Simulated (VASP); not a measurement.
A run of VASP 6.6.1 is set up as follows.

File INCAR:

```
PREC = Accurate
ENCUT = 520
EDIFF = 1E-7
ISMEAR = -1
SIGMA = 0.05
LREAL = F
LASPH = T
NELM = 100
ALGO = Normal
ISIF = 2
LWAVE = F
LCHARG = F
GGA = PE
NBANDS = 6
```

KPOINTS

```
regular mesh
0
Gamma
  20 20 20
```

File POSCAR:

```
H
1.0
    0.0000000000      1.1264061985      1.1264061985
    1.1264061985      0.0000000000      1.1264061985
    1.1264061985      1.1264061985      0.0000000000
H
1
Direct
    0.0000000000      0.0000000000      0.0000000000
```

Potentials or basis: VASP PAW PBE potentials, release 64 (H).

Run with:

```console
$ cat potpaw_PBE.64/H/POTCAR > POTCAR
$ mpirun -np 1 vasp_std > vasp.out
```

(1) What does it give for the pressure?

Answers

(1) 3.9 GPa.

The PBE single point behind this took 1.7 s of wall time on one MPI rank of Intel Xeon 6975P-C. The host was shared, so the time is rough.
